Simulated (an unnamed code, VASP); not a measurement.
**CaO in VASP and in the unnamed code**

File INCAR:

```
ALGO = Normal
EDIFF = 1E-7
EDIFFG = -0.04
ENCUT = 600
GGA = PE
IBRION = 2
ISIF = 3
ISMEAR = 0
LASPH = T
LCHARG = F
LREAL = F
LWAVE = F
NELM = 60
NSW = 90
PREC = Accurate
SIGMA = 0.1
```

Contents of KPOINTS:

```
k-points
0
Gamma
  6 6 4
```

Contents of POSCAR:

```
CaO
1.0
    3.2024310500      0.0000000000      0.0000000000
    0.0000000000      3.2024310500      0.0000000000
    0.0000000000      0.0000000000      3.7405377300
Ca O
1 1
Direct
    0.5000000000      0.5000000000      0.5000000000
    0.0000000000      0.0000000000      0.0000000000
```

Input for the unnamed code:

```yaml
crystal:
  lattice:
    - [3.20243105, 0.0, 0.0]
    - [0.0, 3.20243105, 0.0]
    - [0.0, 0.0, 3.74053773]
  atoms:
    - { symbol: Ca, position: [0.5, 0.5, 0.5] }
    - { symbol: O, position: [0.0, 0.0, 0.0] }
basis:
  ecutwfc: 420
kpoints:
  mp_grid: { grid: [6, 6, 4] }
hamiltonian:
  xc: pbe
scf:
  occupations: { method: gaussian, width: 0.1 }
  lower_state_search: "off"
output:
  forces: true
  stress: true
  eigenvalues: true
relax:
  adjacent_minimum: "off"
  f_tol: 0.04
  max_steps: 70
  cell: { stress_tol: 0.4 }
```

Change from the starting cell: species swapped into the ZrIr type (P4/mmm, No. 123).

Alike in both runs: task relaxation of cell and atoms; functional PBE; k mesh 6 × 6 × 4; occupations gaussian, width 0.1 eV; no spin polarisation.

```csv
,VASP,unnamed code
version,VASP 6.6.1,unnamed code
potentials or method,"VASP PAW PBE potentials, release 64 (Ca_sv, O), cutoff 600 eV","scalar-relativistic, plane waves, PAW"
valence electrons in the cell,16,16
```

|  | VASP | unnamed code | unnamed code less VASP |
| --- | --- | --- | --- |
| gap on the k mesh at the Fermi level, each at its own relaxed structure (eV) | 2.76 | 2.77 | +0.009 |
| relaxed volume (Å³/atom) | 12.71 | 12.63 | -0.077 |
| relaxed cell length with the largest relative difference (Å) | 2.941 | 2.935 | -0.0060 |

Noted on VASP's run: the volume moved by over 15 %.

Run times:

|  | VASP | unnamed code |
| --- | --- | --- |
| wall time | not given | 20 s |
| run on | 1 core | 1 thread |
| processor | Intel Xeon Platinum 8488C (Sapphire Rapids) | AMD EPYC (Zen 3) |
| launch command | `mpirun -np 1 vasp_std > vasp.out` | `dft run input.yaml --threads 1 --pin off --max-ram 2560MiB --backend cpu --events-out ev --progress --plain --runs-dir out` |

Each time is that of a single run on a host shared with other jobs, which can slow it. The unnamed code's time covers its whole relaxation, of 10 steps. The unnamed code was a development build.
